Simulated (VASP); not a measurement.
# TiTe (zincblende type) (F-43m) in VASP: notebook

Runs on TiTe (zincblende type). Level: PBE. Tasks: single point, relaxation of cell and atoms.

Program: VASP 6.6.1. These are calculated values, not measurements. Logs are shortened: lines on timing, memory, paths and dates and some standing lists are left out, and cuts for length are marked.

## (1) The cell of the first run

The structure is cubic, space group F-43m (No. 216). The conventional cell has a = 6.250 Å, b = 6.250 Å, c = 6.250 Å, α = 90.00°, β = 90.00°, γ = 90.00°. Ti (site symmetry -43m) has 4 Te at 2.71 Å within 3.6 Å. Within 3.6 Å of Te (site symmetry -43m) lie 4 Ti at 2.71 Å.

## (2) Single point, PBE

The input, INCAR:

```
PREC = Accurate ; ENCUT = 520
EDIFF = 1E-6 ; ISMEAR = -1
SIGMA = 0.03 ; LREAL = False
LASPH = True ; NELM = 100
ALGO = Normal ; ISIF = 2
LWAVE = False ; LCHARG = True
GGA = PE ; LELF = True
LVHAR = True ; NBANDS = 16
```

The input, KPOINTS:

```
Automatic mesh
0
Gamma
  10 10 10
```

The input, POSCAR:

```
TiTe
1.0
    0.0000000000      3.1251196783      3.1251196783
    3.1251196783      0.0000000000      3.1251196783
    3.1251196783      3.1251196783      0.0000000000
Ti Te
1 1
Direct
    0.0000000000      0.0000000000      0.0000000000
    0.2500000000      0.2500000000      0.2500000000
```

Potentials or basis: VASP PAW PBE potentials, release 64 (Ti_sv, Te).

Command:

```
cat potpaw_PBE.64/Ti_sv/POTCAR potpaw_PBE.64/Te/POTCAR > POTCAR
mpirun -np 1 vasp_std > vasp.out
```

OUTCAR:

```text
PREC = Accurate
   ENCUT = 520
   EDIFF = 1E-6
   ISMEAR = -1
   LREAL = False
   LASPH = True
   NELM = 100
   ISIF = 2
   GGA = PE

 ion  position               nearest neighbor table
   1  0.000  0.000  0.000-   2 2.71   2 2.71   2 2.71   2 2.71
   2  0.250  0.250  0.250-   1 2.71   1 2.71   1 2.71   1 2.71

  LATTYP: Found a face centered cubic cell.
 ALAT       =     6.2502393566

  Lattice vectors:

 A1 = (   0.0000000000,   3.1251196783,   3.1251196783)
 A2 = (   3.1251196783,   0.0000000000,   3.1251196783)
 A3 = (   3.1251196783,   3.1251196783,   0.0000000000)

Analysis of symmetry for initial positions (statically):
=====================================================================
 Subroutine PRICEL returns:
 Original cell was already a primitive cell.

 Routine SETGRP: Setting up the symmetry group for a
 face centered cubic supercell.

 Subroutine GETGRP returns: Found 24 space group operations
 (whereof 24 operations were pure point group operations)
 out of a pool of 48 trial point group operations.

The static configuration has the point symmetry T_d .

Analysis of symmetry for dynamics (positions and initial velocities):
=====================================================================
 Subroutine PRICEL returns:
 Original cell was already a primitive cell.

 Routine SETGRP: Setting up the symmetry group for a
 face centered cubic supercell.

 Subroutine GETGRP returns: Found 24 space group operations
 (whereof 24 operations were pure point group operations)
 out of a pool of 48 trial point group operations.

The dynamic configuration has the point symmetry T_d .

 Subroutine INISYM returns: Found 24 space group operations
 (whereof 24 operations are pure point group operations),
 and found     1 'primitive' translations

----------------------------------------------------------------------------------------

                                     Primitive cell

  volume of cell :      61.0422

  direct lattice vectors                    reciprocal lattice vectors
     0.000000000  3.125119678  3.125119678    -0.159993873  0.159993873  0.159993873
     3.125119678  0.000000000  3.125119678     0.159993873 -0.159993873  0.159993873
     3.125119678  3.125119678  0.000000000     0.159993873  0.159993873 -0.159993873

  length of vectors
     4.419586633  4.419586633  4.419586633     0.277117516  0.277117516  0.277117516

  position of ions in fractional coordinates (direct lattice)
     0.000000000  0.000000000  0.000000000
     0.250000000  0.250000000  0.250000000

  ion indices of the primitive-cell ions
   primitive index   ion index
                 1           1
                 2           2

----------------------------------------------------------------------------------------

 KPOINTS: Automatic mesh

Automatic generation of k-mesh.
 Grid dimensions read from file:
 generate k-points for:   10   10   10

 Generating k-lattice:

  Cartesian coordinates                     Fractional coordinates (reciprocal lattice)
    -0.015999387  0.015999387  0.015999387     0.100000000  0.000000000  0.000000000
     0.015999387 -0.015999387  0.015999387     0.000000000  0.100000000  0.000000000
     0.015999387  0.015999387 -0.015999387     0.000000000  0.000000000  0.100000000

  Length of vectors
     0.027711752  0.027711752  0.027711752

  Shift w.r.t. Gamma in fractional coordinates (k-lattice)
     0.000000000  0.000000000  0.000000000

 Subroutine IBZKPT returns following result:
 ===========================================

 Found     47 irreducible k-points:

 Following reciprocal coordinates:
            Coordinates               Weight
  0.000000  0.000000  0.000000      1.000000
  0.100000  0.000000  0.000000      8.000000
  0.200000  0.000000  0.000000      8.000000
  0.300000  0.000000  0.000000      8.000000
  0.400000  0.000000  0.000000      8.000000
  0.500000  0.000000  0.000000      4.000000
[... 16 lines left out ...]
  0.300000  0.300000  0.000000      6.000000
  0.400000  0.300000  0.000000     24.000000
 [... further k-points ...]
   k-points           NKPTS =     47   k-points in BZ     NKDIM =     47   number of bands    NBANDS=     16
   number of dos      NEDOS =    301   number of ions     NIONS =      2
   total plane-waves  NPLWV =  46656
   dimension x,y,z NGX =    36 NGY =   36 NGZ =   36
   dimension x,y,z NGXF=    72 NGYF=   72 NGZF=   72
   ions per type =               1   1
   NGX,Y,Z   is equivalent  to a cutoff of  13.54, 13.54, 13.54 a.u.
   NGXF,Y,Z  is equivalent  to a cutoff of  27.08, 27.08, 27.08 a.u.
 SYSTEM =  unknown system
   PREC   = accura    normal or accurate (medium, high low for compatibility)
   ISTART =      0    job   : 0-new  1-cont  2-samecut
   ICHARG =      2    charge: 1-file 2-atom 10-const
   ISPIN  =      1    spin polarized calculation?
   LNONCOLLINEAR =      F non collinear calculations
   LSORBIT =      F    spin-orbit coupling
   LASPH  =      T    aspherical Exc in radial PAW
   ENCUT  =  520.0 eV  38.22 Ry    6.18 a.u.   8.22  8.22  8.22*2*pi/ulx,y,z
   NELM   =    100;   NELMIN=  2; NELMDL= -5     # of ELM steps
   EDIFF  = 0.1E-05   stopping-criterion for ELM
   LREAL  =      F    real-space projection
   EDIFFG = 0.1E-04   stopping-criterion for IOM
   NSW    =      0    number of steps for IOM
   IBRION =     -1    ionic relax: 0-MD 1-quasi-New 2-CG
   NFREE  =      0    steps in history (QN), initial steepest desc. (CG)
   ISIF   =      2    stress and relaxation
   ISYM   =      2    0-nonsym 1-usesym 2-fastsym
   POTIM  = 0.5000    time-step for ionic-motion
   TEBEG  =    0.0;   TEEND  =   0.0 temperature during run
   PSTRESS=    0.0 pullay stress
   NELECT =      18.0000    total number of electrons
   NUPDOWN=      -1.0000    fix difference up-down
   EMIN   =  10.00;   EMAX   =-10.00  energy-range for DOS
   EFERMI =   0.00;   METHOD = LEGACY
   ISMEAR =    -1;   SIGMA  =   0.03  broadening in eV -4-tet -1-fermi 0-gaus
   EFERMI_NEDOS =   21; number of points for ismear=-14 and -15
   IALGO  =     38    algorithm
   IMIX   =      4    mixing-type and parameters
     AMIX     =   0.40;   BMIX     =  1.00
     AMIX_MAG =   1.60;   BMIX_MAG =  1.00
  volume/ion in A,a.u.               =      30.52       205.97
  Fermi-wavevector in a.u.,A,eV,Ry     =   1.089655  2.059149 16.154850  1.187348
  Thomas-Fermi vector in A             =   2.225863
   LORBIT       =      0    0 simple, 1 ext, 2 COOP (PROOUT), +10 PAW based schemes
   GGA     = PE    functional components
   LHFCALC =     F    Hartree Fock is set to
   AEXX    =    0.0000 exact exchange contribution
   IVDW    =     0    specifies the selected vdW correction
   LEPSILON=     F    determine dielectric tensor
   LRPA    =     F    only Hartree local field effects (RPA)
 non-spin polarized calculation
  energy-cutoff  :      520.00
  volume of cell :       61.04
 maximum number of plane-waves:      1676
 NGX is ok and might be reduce to    36
   NGX = 17   NGY = 17   NGZ = 17

 number of electron      17.9999996 magnetization

 Free energy of the ion-electron system (eV)
  ---------------------------------------------------
  ext. energy  EPLUGINS =         0.00000000
  ---------------------------------------------------
  free energy    TOTEN  =       -11.07242742 eV

  energy without entropy =      -11.05549466  energy(sigma->0) =      -11.06396104

 E-fermi :   5.7164     XC(G=0):  -9.0054

 val. band max:        5.7105384162   @ k =   0.1000   0.1000   0.0000
 cond. band min:       5.7182172846   @ k =  -0.3000   0.3000   0.0000
 fundamental gap:      0.0076788684
 Fermi energy:         5.7164092706

 k-point     1 :       0.0000    0.0000    0.0000
  band No.  band energies     occupation
      1     -51.8971      2.00000
      2     -28.1885      2.00000
      3     -28.1885      2.00000
      4     -28.1885      2.00000
      5      -6.7272      2.00000
      6       2.4519      2.00000
[... 8 lines left out ...]
     15      10.8602      0.00000
     16      10.8602      0.00000

 k-point     2 :       0.1000    0.0000    0.0000
  band No.  band energies     occupation
      1     -51.8970      2.00000
      2     -28.1898      2.00000
      3     -28.1887      2.00000
      4     -28.1887      2.00000
      5      -6.6740      2.00000
      6       2.2406      2.00000
[... 8 lines left out ...]
     15      10.8885      0.00000
     16      11.0341      0.00000

 k-point     3 :       0.2000    0.0000    0.0000
  band No.  band energies     occupation
      1     -51.8969      2.00000
      2     -28.1930      2.00000
      3     -28.1892      2.00000
      4     -28.1892      2.00000
      5      -6.5290      2.00000
      6       1.7557      2.00000
[... 8 lines left out ...]
     15      11.0250      0.00000
     16      11.3900      0.00000

 k-point     4 :       0.3000    0.0000    0.0000
  band No.  band energies     occupation
      1     -51.8967      2.00000
      2     -28.1970      2.00000
      3     -28.1898      2.00000
      4     -28.1898      2.00000
      5      -6.3370      2.00000
      6       1.2358      2.00000
[... 8 lines left out ...]
     15      11.4930      0.00000
     16      11.6269      0.00000

 k-point     5 :       0.4000    0.0000    0.0000
  band No.  band energies     occupation
      1     -51.8965      2.00000
      2     -28.2002      2.00000
      3     -28.1903      2.00000
      4     -28.1903      2.00000
      5      -6.1693      2.00000
      6       0.8491      2.00000
[... 8 lines left out ...]
     15      11.6808      0.00000
     16      11.6808      0.00000

 k-point     6 :       0.5000    0.0000    0.0000
  band No.  band energies     occupation
      1     -51.8964      2.00000
      2     -28.2014      2.00000
      3     -28.1905      2.00000
      4     -28.1905      2.00000
      5      -6.1018      2.00000
      6       0.7059      2.00000
[... 8 lines left out ...]
     15      11.6804      0.00000
     16      11.6804      0.00000
[... 267 lines left out ...]
 k-point    21 :      -0.3000    0.2000    0.0000
  band No.  band energies     occupation
      1     -51.8964      2.00000
      2     -28.1990      2.00000
      3     -28.1929      2.00000
      4     -28.1905      2.00000
      5      -6.1135      2.00000
      6       1.1421      2.00000
[... 8 lines left out ...]
     15      11.0277      0.00000
     16      12.0803      0.00000

 k-point    22 :      -0.2000    0.2000    0.0000
  band No.  band energies     occupation
      1     -51.8966      2.00000
      2     -28.1968      2.00000
      3     -28.1918      2.00000
      4     -28.1898      2.00000
      5      -6.2717      2.00000
      6       1.3345      2.00000
[... 8 lines left out ...]
     15      10.8984      0.00000
     16      11.6255      0.00000

 k-point    23 :       0.3000    0.3000    0.0000
  band No.  band energies     occupation
      1     -51.8965      2.00000
      2     -28.1972      2.00000
      3     -28.1915      2.00000
      4     -28.1915      2.00000
      5      -6.2064      2.00000
      6       1.1875      2.00000
[... 8 lines left out ...]
     15      10.4657      0.00000
     16      13.0986      0.00000

 k-point    24 :       0.4000    0.3000    0.0000
  band No.  band energies     occupation
      1     -51.8964      2.00000
      2     -28.1992      2.00000
      3     -28.1923      2.00000
      4     -28.1921      2.00000
      5      -6.0738      2.00000
      6       1.0101      2.00000
[... 8 lines left out ...]
     15      10.5727      0.00000
     16      12.9684      0.00000

 [... further k-points ...]
[... 5 lines left out ...]
  --------------------------------------------------------------------------------------
  -------------------------------------------------------------------------------------
  Total       -0.0021443     -0.0021443     -0.0021443      0.0000000      0.0000000     -0.0000000
  in kB       -0.0562816     -0.0562816     -0.0562816      0.0000000      0.0000000     -0.0000000
  external PRESSURE =      -0.0562816 kB  Pullay stress =       0.0000000 kB

 VOLUME and BASIS-vectors are now :
 -----------------------------------------------------------------------------
  energy-cutoff  :      520.00
  volume of cell :       61.04
      direct lattice vectors                 reciprocal lattice vectors
     0.000000000  3.125119678  3.125119678    -0.159993873  0.159993873  0.159993873
     3.125119678  0.000000000  3.125119678     0.159993873 -0.159993873  0.159993873
     3.125119678  3.125119678  0.000000000     0.159993873  0.159993873 -0.159993873

 POSITION                                       TOTAL-FORCE (eV/Angst)
 -----------------------------------------------------------------------------------
      0.00000      0.00000      0.00000         0.000000      0.000000      0.000000
      1.56256      1.56256      1.56256        -0.000000     -0.000000     -0.000000
 -----------------------------------------------------------------------------------
    total drift:                                0.000000      0.000000      0.000000

  FREE ENERGIE OF THE ION-ELECTRON SYSTEM (eV)
  ---------------------------------------------------
  free  energy   TOTEN  =       -11.0724274219 eV

  energy  without entropy=      -11.0554946564  energy(sigma->0) =      -11.06396104
```

Wall time 27 s (1 thread of Intel Xeon 6975P-C (Granite Rapids), shared host); peak memory 0.22 GiB.

Results:

```
Free energy            : -11.0724 eV
Pressure               : 0.0 GPa
Band gap on the k mesh : zero (bands 9 and 10 overlap by 0.21 eV)
```

Levels at points of the mesh, in eV from the Fermi level:
```
           k point  band 6  band 7  band 8  band 9  band 10  band 11  band 12  band 13
(0.00, 0.00, 0.00)   -3.26   -3.26   -3.26    0.10     0.10     1.54     2.96     2.96
(0.50, 0.00, 0.00)   -5.01   -3.15   -3.15    0.19     0.22     0.22     1.59     1.59
(0.50, 0.50, 0.00)   -4.99   -3.16   -3.16   -0.78     0.13     0.44     0.64     0.64
```

Caveat: spin-orbit coupling is left out, which moves the levels of the heavy elements.

(Continued in part 2 of 2.)
